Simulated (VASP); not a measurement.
Wanted: the native input for a VASP 6.6.1 run.

```yaml
Task: single point
Functional: PBEsol
Potentials_or_basis: VASP PAW PBE potentials, release 64 (C_h)
Cutoff: 1000 eV
k_mesh: 6 × 6 × 6
Occupations: gaussian, width 0.05 eV
Spin: no spin polarisation
Dipole_correction: no
Further_INCAR_settings: LREAL = Auto; ALGO = Normal; EDIFF = 1e-06; NBANDS = 43
```

The structure of C (a cell with a defect) lies in POSCAR:

```
C
1.0
    0.0000000000      3.5537981836     -3.5537981836
   -3.5537981836      0.0000000000     -3.5537981836
   -3.5537981836      3.5537981836      0.0000000000
C
15
Direct
    0.2500000000      0.7500000000      0.2500000000
    0.7500000000      0.2500000000      0.2500000000
    0.2500000000      0.2500000000      0.2500000000
    0.7500000000      0.7500000000      0.7500000000
    0.2500000000      0.7500000000      0.7500000000
    0.7500000000      0.2500000000      0.7500000000
    0.2500000000      0.2500000000      0.7500000000
    0.8750000000      0.3750000000      0.3750000000
    0.3750000000      0.3750000000      0.3750000000
    0.8951034069      0.8951034069      0.3347931863
    0.3750000000      0.8750000000      0.3750000000
    0.8750000000      0.3750000000      0.8750000000
    0.3750000000      0.3750000000      0.8750000000
    0.8750000000      0.8750000000      0.8750000000
    0.3750000000      0.8750000000      0.8750000000
```

This cell differs from its parent crystal: atoms taken out, atom 10 moved 0.000 of the way to it and -0.175 Å across, host rigid.

One way to write it, as run:

INCAR

```
ALGO = Normal
EDIFF = 1E-6
ENCUT = 1000
GGA = PS
GGA_COMPAT = False
ISIF = 2
ISMEAR = 0
LASPH = True
LCHARG = False
LREAL = Auto
LWAVE = False
NBANDS = 43
NELM = 120
PREC = Accurate
SIGMA = 0.05
```

KPOINTS

```
k-points
0
Gamma
  6 6 6
```

Potentials or basis: VASP PAW PBE potentials, release 64 (C_h).

Launch:

```console
$ cat potpaw_PBE.64/C_h/POTCAR > POTCAR
$ mpirun -np 1 vasp_std > vasp.out
```

It gave:

```yaml
Pressure: -5.2 GPa
Largest_force: 5.442 eV/Å
Band_gap_on_the_k_mesh: zero (bands 30 and 31 overlap by 1.93 eV)
```

Caveat: the cell differs from its parent crystal (atoms taken out, atom 10 moved 0.000 of the way to it and -0.175 Å across, host rigid); the PAW data sets were made with another functional, which shifts forces and pressure a little.

It took 17 min on 1 thread of Intel(R) Xeon(R) Platinum 8488C (Sapphire Rapids) (shared host), peak memory 0.64 GiB.
